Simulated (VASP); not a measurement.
# Ge (P6_3/mmc) in VASP: notebook, part 2 of 2

VASP 6.6.1. Earlier steps stand in the parts before.

## 3. Single point, r2SCAN+D3(BJ)

This run uses another cell than the first one, of 17.42 Å³/atom.

File POSCAR:

```
Ge
1.0
    2.9100000000      0.0000000000      0.0000000000
   -1.4550000000      2.5201339250      0.0000000000
    0.0000000000      0.0000000000      4.7520300000
Ge
2
Direct
    0.3333333333      0.6666666667      0.2500000000
    0.6666666667      0.3333333333      0.7500000000
```

File INCAR.step1:

```
SYSTEM = Ge
ALGO     = Normal         ! electronic algorithm
EDIFF    = 1E-5           ! SCF threshold, eV
ENCUT    = 550            ! plane-wave cutoff, eV
GGA      = PE             ! functional
GGA_COMPAT= .FALSE.      
ISMEAR   = -1             ! smearing method
LASPH    = .TRUE.         ! aspherical terms in the spheres
LCHARG   = .FALSE.        ! write CHGCAR
LREAL    = .FALSE.        ! projectors in reciprocal space
LWAVE    = .TRUE.         ! write WAVECAR
NBANDS   = 21             ! bands
NELM     = 120            ! most SCF steps
PREC     = Accurate       ! precision mode
SIGMA    = 0.05           ! smearing width, eV
```

File INCAR.step2:

```
SYSTEM = Ge
ALGO     = Normal         ! electronic algorithm
EDIFF    = 1E-6           ! SCF threshold, eV
ENCUT    = 550            ! plane-wave cutoff, eV
GGA_COMPAT= .FALSE.      
ISIF     = 2              ! what is computed and relaxed
ISMEAR   = -1             ! smearing method
ISTART   = 1            
IVDW     = 12             ! dispersion correction
LASPH    = .TRUE.         ! aspherical terms in the spheres
LCHARG   = .FALSE.        ! write CHGCAR
LMIXTAU  = .TRUE.       
LREAL    = .FALSE.        ! projectors in reciprocal space
LWAVE    = .FALSE.        ! write WAVECAR
METAGGA  = R2SCAN         ! meta-GGA
NBANDS   = 21             ! bands
NELM     = 120            ! most SCF steps
PREC     = Accurate       ! precision mode
SIGMA    = 0.05           ! smearing width, eV
VDW_A1   = 0.49484001   
VDW_A2   = 5.73083694   
VDW_S6   = 1.0          
VDW_S8   = 0.78981345
```

File KPOINTS:

```
k-points
0
G
  7 7 4
  0 0 0
```

Potentials or basis: VASP PAW PBE potentials, release 64 (Ge_d).

On the command line:

```console
$ cat potpaw_PBE.64/Ge_d/POTCAR > POTCAR
$ cp INCAR.step1 INCAR
$ mpirun -np 1 vasp_std > vasp.out
$ cp INCAR.step2 INCAR
$ mpirun -np 1 vasp_std > vasp.out
```

OUTCAR:

```text
SYSTEM = Ge
   EDIFF = 1E-6
   ENCUT = 550
   ISIF = 2
   ISMEAR = -1
   ISTART = 1
   IVDW = 12
   LASPH = .TRUE.
   LREAL = .FALSE.
   METAGGA = R2SCAN
   NELM = 120
   PREC = Accurate
 IVDW          = 12

 ion  position               nearest neighbor table
   1  0.333  0.667  0.250-   2 2.91   2 2.91   2 2.91   2 2.91   2 2.91   2 2.91
   2  0.667  0.333  0.750-   1 2.91   1 2.91   1 2.91   1 2.91   1 2.91   1 2.91

  LATTYP: Found a hexagonal cell.
 ALAT       =     2.9100000000
 C/A-ratio  =     1.6330000000

  Lattice vectors:
[... 764 lines left out ...]

 Edisp (eV)   -0.36063

 E8    (eV) :    -0.1260

  FORCE on cell =-STRESS in cart. coord.  units (eV):
  Direction    XX          YY          ZZ          XY          YZ          ZX
  --------------------------------------------------------------------------------------
  -------------------------------------------------------------------------------------
  Total       0.97792     0.97792     1.33324     0.00000     0.00000     0.00000
  in kB      44.95907    44.95907    61.29457     0.00000     0.00000     0.00000
  external pressure =       50.40 kB  Pullay stress =        0.00 kB

 VOLUME and BASIS-vectors are now :
 -----------------------------------------------------------------------------
  energy-cutoff  :      550.00
  volume of cell :       34.85
      direct lattice vectors                 reciprocal lattice vectors
     2.910000000  0.000000000  0.000000000     0.343642612  0.198402154  0.000000000
    -1.455000000  2.520133925  0.000000000     0.000000000  0.396804309  0.000000000
     0.000000000  0.000000000  4.752030000     0.000000000  0.000000000  0.210436382

 POSITION                                       TOTAL-FORCE (eV/Angst)
 -----------------------------------------------------------------------------------
     -0.00000      1.68009      1.18801         0.000000      0.000000      0.000000
      1.45500      0.84004      3.56402        -0.000000     -0.000000      0.000000
 -----------------------------------------------------------------------------------
    total drift:                               -0.000000      0.000000      0.000000

  FREE ENERGIE OF THE ION-ELECTRON SYSTEM (eV)
  ---------------------------------------------------
  free  energy   TOTEN  =       -26.8407460636 eV

  energy  without entropy=      -26.8135199880  energy(sigma->0) =      -26.82713303
```

OSZICAR.step1:

```text
N       E                     dE             d eps       ncg     rms          rms(c)
DAV:   1     0.182752679285E+03    0.18275E+03   -0.14767E+04  1125   0.404E+03
DAV:   2     0.152488259938E+02   -0.16750E+03   -0.16267E+03  1013   0.611E+02
DAV:   3    -0.759977967326E+01   -0.22849E+02   -0.22605E+02  1161   0.133E+02
DAV:   4    -0.823448286481E+01   -0.63470E+00   -0.63404E+00  1133   0.252E+01
DAV:   5    -0.824313223044E+01   -0.86494E-02   -0.86491E-02  1158   0.318E+00    0.181E+00
DAV:   6    -0.822283192998E+01    0.20300E-01   -0.16617E-02  1385   0.207E+00    0.996E-01
DAV:   7    -0.821316862935E+01    0.96633E-02   -0.10805E-02  1390   0.134E+00    0.785E-02
DAV:   8    -0.821286773561E+01    0.30089E-03   -0.92904E-04  1206   0.565E-01    0.282E-02
DAV:   9    -0.821287853712E+01   -0.10802E-04   -0.21962E-05  1046   0.532E-02    0.655E-03
DAV:  10    -0.821288031921E+01   -0.17821E-05   -0.15297E-06   654   0.143E-02
   1 F= -.82128803E+01 E0= -.82001603E+01  d E =-.254400E-01
```

It took 80 s on 1 thread of Intel Xeon 8481C, shared host; peak memory 0.17 GiB.

What came out:

```
Free energy                : -26.8407 eV
Pressure                   : 5.0 GPa
Band gap on the k mesh     : zero (bands 14 and 15 overlap by 9.60 eV)
Dispersion energy per atom : -0.180 eV
```

Caveat: three body term missing; the cell stands under pressure; the PAW data sets were made with another functional, which shifts forces and pressure a little.
